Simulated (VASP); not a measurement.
Input of a VASP 6.6.1 run:

INCAR

```
SYSTEM = LaBr
PREC = Accurate
ENCUT = 520
EDIFF = 1E-6
ISMEAR = -1
SIGMA = 0.05
LREAL = .FALSE.
LASPH = .TRUE.
NELM = 100
ALGO = Normal
ISIF = 2
LWAVE = .FALSE.
LCHARG = .FALSE.
NBANDS = 26
```

File KPOINTS:

```
regular mesh
0
G
  8 8 8
  0 0 0
```

POSCAR

```
LaBr
1.0
    2.0999205368      1.2123896872     10.8089276647
   -2.0999205368      1.2123896872     10.8089276647
    0.0000000000     -2.4247793744     10.8089276647
La Br
2 2
Direct
    0.8801070000      0.8801070000      0.8801070000
    0.1198930000      0.1198930000      0.1198930000
    0.6074260000      0.6074260000      0.6074260000
    0.3925740000      0.3925740000      0.3925740000
```

Potentials or basis: VASP PAW LDA potentials, release 64 (La, Br).

Run with:

```sh
$ cat potpaw_LDA.64/La/POTCAR potpaw_LDA.64/Br/POTCAR > POTCAR
$ mpirun -np 1 vasp_std > vasp.out
```

Estimate the pressure.

-3.9 GPa.

What does it give for the largest force?

0.569 eV/Å.

What does it give for the band gap on the k mesh?

Zero (bands 18 and 19 overlap by 0.04 eV).

Forces in eV/Å, atoms in the order of the input:
```
La   0.000  0.000  0.315
La   0.000  0.000 -0.315
Br   0.000  0.000 -0.569
Br   0.000  0.000  0.569
```

Caveat: the cell stands under tension; spin-orbit coupling is left out, which moves the levels of the heavy elements.

Cost: the LDA single point behind this (4 atoms in its input) needed 21 min (wall time) on one MPI rank of Intel Xeon 6975P-C (Granite Rapids). The host was shared with other jobs, which can slow a run.
